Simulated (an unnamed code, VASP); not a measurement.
Hf2Ge3 in VASP and in the unnamed code

```xyz
5
Lattice="5.2673 0.0000 0.0000 -2.6337 4.5617 0.0000 0.0000 0.0000 5.6724" Properties=species:S:1:pos:R:3 pbc="T T T"
Hf    0.0000    0.0000    4.1655
Hf    0.0000    0.0000    1.5068
Ge    2.6337    0.0000    2.8362
Ge   -1.3168    2.2808    2.8362
Ge    1.3168    2.2808    2.8362
```

Alike in both runs: functional PBE; k mesh 12 × 12 × 8; occupations gaussian, width 0.1 eV; no spin polarisation.

The unnamed code relaxed the structure, and its values are those at the end. VASP's run is a single point on that final structure, the one shown.

|  | VASP | unnamed code |
| --- | --- | --- |
| version | VASP 6.6.1 | unnamed code |
| potentials or method | VASP PAW PBE potentials, release 64 (Hf_pv, Ge_d) | scalar-relativistic, plane waves, PAW |
| plane-wave cutoff (eV) | 500 | 420 |
| valence electrons in the cell | 62 | 94 |

The unnamed code gave:

| Property | Result |
| --- | --- |
| gap on the k mesh at the Fermi level (eV) | none |
| pressure (GPa) | 0.0 |
| rms of the force components (eV/Å) | 0.001 |

Problem. Estimate VASP's values.

Solution. gap on the k mesh at the Fermi level (eV): none; pressure (GPa): -0.3; rms of the force components (eV/Å): 0.035.

A gap of «none» marks a metal or a gap that the smearing closes. VASP's potentials hold 62 valence electrons a cell and the unnamed code's 94, so a difference there can come from the potentials and not from the codes.

Spin-orbit coupling is off throughout.

Time and hardware:

|  | VASP | unnamed code |
| --- | --- | --- |
| wall time | not given | 10 min |
| run on | 1 core | 1 thread |
| processor | virtual AMD Turin | AMD EPYC 7571 |
| launch command | `mpirun -np 1 vasp_std > vasp.out` | `dft run input.yaml --threads 1 --pin off --max-ram 2560MiB --backend cpu --events-out ev --progress --plain --runs-dir out` |

Each time is that of a single run on a host shared with other jobs, which can slow it. The unnamed code's time covers its whole relaxation, of 5 steps. The unnamed code was a development build.
